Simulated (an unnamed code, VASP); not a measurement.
Fe2O3: VASP beside the unnamed code

Contents of INCAR:

```
PREC = Accurate ; ENCUT = 600
EDIFF = 1E-7 ; ISMEAR = -1
SIGMA = 0.05 ; LREAL = F
LASPH = T ; NELM = 200
ALGO = Normal ; ISIF = 3
LWAVE = F ; LCHARG = F
ISPIN = 2 ; MAGMOM = 3 3 3 3 0 0 0 0 0 0
LORBIT = 11 ; LMAXMIX = 4
GGA = PE ; IVDW = 13
IBRION = 2 ; NSW = 60
EDIFFG = -0.01 ; GGA_COMPAT = F
NELMIN = 4 ; KPAR = 4
```

KPOINTS

```
regular mesh
0
Gamma
  7 7 7
```

The input POSCAR:

```
Fe2O3
1.0
    2.5190000000      1.4543453281      4.5906666667
   -2.5190000000      1.4543453281      4.5906666667
    0.0000000000     -2.9086906562      4.5906666667
Fe O
4 6
Direct
    0.3553000000      0.3553000000      0.3553000000
    0.1447000000      0.1447000000      0.1447000000
    0.6447000000      0.6447000000      0.6447000000
    0.8553000000      0.8553000000      0.8553000000
    0.5559000000      0.2500000000      0.9441000000
    0.2500000000      0.9441000000      0.5559000000
    0.9441000000      0.5559000000      0.2500000000
    0.4441000000      0.7500000000      0.0559000000
    0.7500000000      0.0559000000      0.4441000000
    0.0559000000      0.4441000000      0.7500000000
```

Contents of input.yaml:

```yaml
crystal:
  lattice:
    - [2.519, 1.4543453281, 4.5906666667]
    - [-2.519, 1.4543453281, 4.5906666667]
    - [0.0, -2.9086906562, 4.5906666667]
  atoms:
    - { symbol: Fe, position: [0.3553, 0.3553, 0.3553], spin: 3.0 }
    - { symbol: Fe, position: [0.1447, 0.1447, 0.1447], spin: 3.0 }
    - { symbol: Fe, position: [0.6447, 0.6447, 0.6447], spin: 3.0 }
    - { symbol: Fe, position: [0.8553, 0.8553, 0.8553], spin: 3.0 }
    - { symbol: O, position: [0.5559, 0.25, 0.9441] }
    - { symbol: O, position: [0.25, 0.9441, 0.5559] }
    - { symbol: O, position: [0.9441, 0.5559, 0.25] }
    - { symbol: O, position: [0.4441, 0.75, 0.0559] }
    - { symbol: O, position: [0.75, 0.0559, 0.4441] }
    - { symbol: O, position: [0.0559, 0.4441, 0.75] }
hamiltonian:
  xc: pbe
  pseudopotentials: { kind: paw }
  dispersion: d4
magnetization:
  spin_polarized: true
kpoints:
  mp_grid: { grid: [7, 7, 7] }
scf:
  occupations: { method: fermi_dirac, width: 0.05 }
output:
  forces: true
  stress: true
  eigenvalues: true
  write_density: true
  write_potential: true
  elf: true
  volumetric_format: npy
relax:
  f_tol: 0.01
  max_steps: 40
  cell: { stress_tol: 0.05 }
```

Alike in both runs: task relaxation of cell and atoms; functional PBE; dispersion D4; k mesh 7 × 7 × 7; occupations fermi-dirac, width 0.05 eV; collinear spin.

|  | VASP | unnamed code |
| --- | --- | --- |
| version | VASP 6.6.1 | unnamed code |
| potentials or method | VASP PAW PBE potentials, release 64 (Fe, O) | unnamed-code PAW |
| plane-wave cutoff (eV) | 600 | 420 |
| valence electrons in the cell | 68 | 100 |

VASP gave:

```
gap on the k mesh at the Fermi level, each at its own relaxed structure (eV)  : none
net moment per atom (μB)                                                      : 0.40
size of the moment on the site where the two differ most (μB)                 : 0.94
relaxed volume (Å³/atom)                                                      : 8.65
relaxed length of the cell vector where the two differ most in proportion (Å) : 5.199
```

Task: Which values does the unnamed code return?

Result: gap on the k mesh at the Fermi level, each at its own relaxed structure (eV): none; net moment per atom (μB): 0.40; size of the moment on the site where the two differ most (μB): 0.86; relaxed volume (Å³/atom): 8.61; relaxed length of the cell vector where the two differ most in proportion (Å): 5.194.

Site moments also hang on the region over which each program counts them. A gap of «none» marks a metal or a gap that the smearing closes. VASP's potentials hold 68 valence electrons a cell and the unnamed code's 100, so a difference there can come from the potentials and not from the codes.

Noted on the unnamed code's run: the plane-wave basis is chosen anew once the cell has moved, so the energies of steps on either side of that aren't comparable.

Run times:

- unnamed code: 221 s of wall time on 4 threads of an Arm Neoverse V1, started by `dft run input.yaml --threads 4 --pin off --max-ram 11264MiB --backend cpu --events-out ev --progress --plain --runs-dir out`.

Each time is that of a single run on a shared host, so it is rough. The unnamed code's time covers its whole relaxation, of 12 steps. The unnamed code was a development build.
